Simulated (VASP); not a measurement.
Wanted: the native input for a VASP 6.6.1 run.

| Item | Value |
| --- | --- |
| Task | single point |
| Functional | PBE |
| Potentials or basis | VASP PAW PBE potentials, release 64 (Ti_sv, B, H) |
| Cutoff | 420 eV |
| k mesh | 1 × 1 × 1 |
| Occupations | methfessel-paxton, width 0.1 eV |
| Spin | no spin polarisation |
| Dipole correction | no |
| Further INCAR settings | LREAL = Auto; ALGO = Normal; EDIFF = 1e-06; NBANDS = 132 |

The structure of Ti12B24H (a cell with a defect) lies in POSCAR:

```
Ti12B24H
1.0
    6.0635047500      0.0000000600      0.0000000000
   -4.5476286400      7.8767236800      0.0000000000
    0.0000000000      0.0000000000      6.4483601500
Ti B H
12 24 1
Direct
   -0.0109277732     -0.0074501852      0.0068732633
    0.0022225183      0.0028842194      0.5136203067
   -0.0086921144      0.3329511648      0.0145568796
    0.0020089136      0.3344481664      0.5078689646
    0.0067011688      0.6712892856      0.0105440561
   -0.0086795633      0.6623850410      0.5100637016
    0.5014613654      0.0021111680      0.0115739135
    0.4942913746     -0.0030201072      0.5048332184
    0.5096685626      0.3387590601      0.0073914182
    0.4928288844      0.3308933967      0.5139664409
    0.4901663771      0.6619394399      0.0098116771
    0.5057028906      0.6707034361      0.5105367167
    0.1620103099      0.2222321177      0.2559298390
    0.3340724801      0.1100355883      0.2501065861
    0.1619248866      0.2217070836      0.7441814287
    0.3355141643      0.1089817057      0.7441682616
    0.1618020021      0.5559538534      0.2473001695
    0.3334947682      0.4434894626      0.2474821316
    0.1628257008      0.5562277109      0.7476970497
    0.3356372242      0.4459052482      0.7442487781
    0.1628248953      0.8885716750      0.2487958436
    0.3335310607      0.7771192912      0.2471717969
    0.1625311219      0.8887238656      0.7476488166
    0.3336567218      0.7770709995      0.7478268360
    0.6622241509      0.2224481869      0.2485810918
    0.8337566365      0.1103870790      0.2497853569
    0.6620950052      0.2226543497      0.7492834165
    0.8292005793      0.1079544912      0.7464225703
    0.6631191803      0.5564873167      0.2481250303
    0.8337088428      0.4444416711      0.2497491888
    0.6633042509      0.5559611726      0.7461536676
    0.8340143221      0.4444030342      0.7488810837
    0.6610798425      0.8881134267      0.2476464691
    0.8333941887      0.7768336625      0.2494374820
    0.6613469118      0.8877896495      0.7473441398
    0.8335793038      0.7768890435      0.7467423563
    0.1675190361      0.2183587395     -0.0381917712
```

These files were run (other wordings do the same):

INCAR

```
SYSTEM = Ti12B24H
PREC     = Accurate       ! precision mode
ENCUT    = 420            ! plane-wave cutoff, eV
EDIFF    = 1E-6           ! SCF threshold, eV
ISMEAR   = 1              ! smearing method
SIGMA    = 0.1            ! smearing width, eV
LREAL    = Auto         
LASPH    = .TRUE.         ! aspherical terms in the spheres
NELM     = 120            ! most SCF steps
ALGO     = Normal         ! electronic algorithm
ISIF     = 2              ! what is computed and relaxed
LWAVE    = .FALSE.        ! write WAVECAR
LCHARG   = .FALSE.        ! write CHGCAR
GGA      = PE             ! functional
NBANDS   = 132            ! bands
GGA_COMPAT= .FALSE.
```

KPOINTS

```
regular mesh
0
G
  1 1 1
  0 0 0
```

Potentials or basis: VASP PAW PBE potentials, release 64 (Ti_sv, B, H).

Command:

```sh
$ cat potpaw_PBE.64/Ti_sv/POTCAR potpaw_PBE.64/B/POTCAR potpaw_PBE.64/H/POTCAR > POTCAR
$ mpirun -np 1 vasp_gam > vasp.out
```

It gave:

```
Pressure               : 4.6 GPa
Largest force          : 0.021 eV/Å
Band gap on the k mesh : zero (an odd number of electrons rules out a gap without spin polarisation)
```

Caveat: the k points lie up to 1.06 Å⁻¹ apart, too coarse for converged energies and pressures of a metal; an odd number of electrons without spin polarisation forces a metal; a magnetic or distorted state may lie lower.

It took 2.6 min on 1 thread of Intel Xeon 8481C, with other jobs on the host, peak memory 0.33 GiB.
